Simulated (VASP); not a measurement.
Runs of VASP 6.6.1 on Zr. The structure is that of space group Pm-3m (No. 221), or close to it. The cells are those of the table. This isn't the form of Zr at room conditions, which is hcp.

| task | level | spin | cell | cutoff (eV) | smearing | gap on the mesh (eV) | pressure (GPa) | moment (μB) |
| --- | --- | --- | --- | --- | --- | --- | --- | --- |
| electric field gradients | PBE+D3(BJ) | collinear | a = 2.921 Å, 1 atom | 400 | fermi-dirac 0.05 eV | none | -3.3 | 0.00 |
| relaxation of cell and atoms | PBE | off | relaxed from a = 3.092 Å, 1 atom | 500 | fermi-dirac 0.05 eV | none | 0.0 | - |
| electric field gradients | PBE | off | a = 2.922 Å, angles 87.7°, 1 atom | 400 | fermi-dirac 0.05 eV | none | (a) | - |
| single point | PBE | collinear, zero start | a = 2.871 Å, 1 atom | 500 | methfessel-paxton 0.01 eV | none | 4.2 | 0.00 |

Alike in all rows: potentials or basis VASP PAW PBE potentials, release 64 (Zr_sv); k mesh 13 × 13 × 13.

Problem. Estimate the missing entries.

Solution. (a) -0.5.

Caveats: the cell stands under tension (at least some runs); the cell stands under pressure (at least some runs).

A k mesh can miss the band edges, and the runs leave out spin-orbit coupling on Zr.

A gap of «none» marks levels without a gap at the run's occupations.

Time and hardware: 4 timed runs behind this needed 32 s to 2.1 min of wall time each, on one MPI rank of Intel Xeon (Emerald Rapids) or Intel Xeon 8481C. Of these: PBE single point, 32 s; PBE cell relaxation, 2.1 min. Launch command: `mpirun -np 1 vasp_std > vasp.out`. Each time covers all that its run computed. The hosts were shared, so the times are rough.
